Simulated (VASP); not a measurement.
Write the native input for VASP 6.6.1 that does the following.

- Task: relaxation of cell and atoms
- Functional: PBEsol
- Potentials or basis: VASP PAW PBE potentials, release 64 (Ge_d, S)
- Cutoff: 500 eV
- k mesh: 4 × 8 × 6
- Occupations: gaussian, width 0.02 eV
- Spin: no spin polarisation
- Dipole correction: no
- Further INCAR settings: ALGO = Normal; EDIFF = 1e-07; IBRION = 2; EDIFFG = -0.01; NSW = 100; ISIF = 3

The structure of GeS lies in POSCAR:

```
GeS
1.0
   10.4810000000      0.0000000000      0.0000000000
    0.0000000000      3.6460000000      0.0000000000
    0.0000000000      0.0000000000      4.2990000000
Ge S
4 4
Direct
    0.1221000000      0.2500000000      0.1277000000
    0.3779000000      0.7500000000      0.6277000000
    0.6221000000      0.2500000000      0.3723000000
    0.8779000000      0.7500000000      0.8723000000
    0.8495000000      0.2500000000      0.5023000000
    0.6505000000      0.7500000000      0.0023000000
    0.3495000000      0.2500000000      0.9977000000
    0.1505000000      0.7500000000      0.4977000000
```

The input as run:

INCAR

```
ALGO = Normal
EDIFF = 1E-7
EDIFFG = -0.01
ENCUT = 500
GGA = PS
GGA_COMPAT = False
IBRION = 2
ISIF = 3
ISMEAR = 0
LASPH = True
LCHARG = False
LREAL = False
LWAVE = False
NELM = 120
NELMIN = 4
NSW = 100
PREC = Accurate
SIGMA = 0.02
```

KPOINTS

```
k-points
0
Gamma
  4 8 6
```

Potentials or basis: VASP PAW PBE potentials, release 64 (Ge_d, S).

The run is started by

```sh
$ cat potpaw_PBE.64/Ge_d/POTCAR potpaw_PBE.64/S/POTCAR > POTCAR
$ mpirun -np 1 vasp_std > vasp.out
```

It gave:

| Property | Result |
| --- | --- |
| Relaxed volume | 19.58 Å³/atom |
| Relaxed cell | a = 10.274 Å, b = 3.658 Å, c = 4.168 Å, α = 90.00°, β = 90.00°, γ = 90.00° |
| Space group after relaxing (to 0.1 Å) | Pnma (No. 62) |
| Energy gained by relaxing | 5.3 meV/atom |
| Ionic steps | 12 |
| Pressure after relaxing | 0.0 GPa |
| Largest force after relaxing | 0.009 eV/Å |
| Band gap on the k mesh | 0.87 eV (least direct gap 1.08 eV) |

Caveat: the PAW data sets were made with another functional, which shifts forces and pressure a little.

Run time: 66 min on 1 thread of Oxide Virtual Turin-like Processor, on a shared host, peak memory 0.45 GiB.
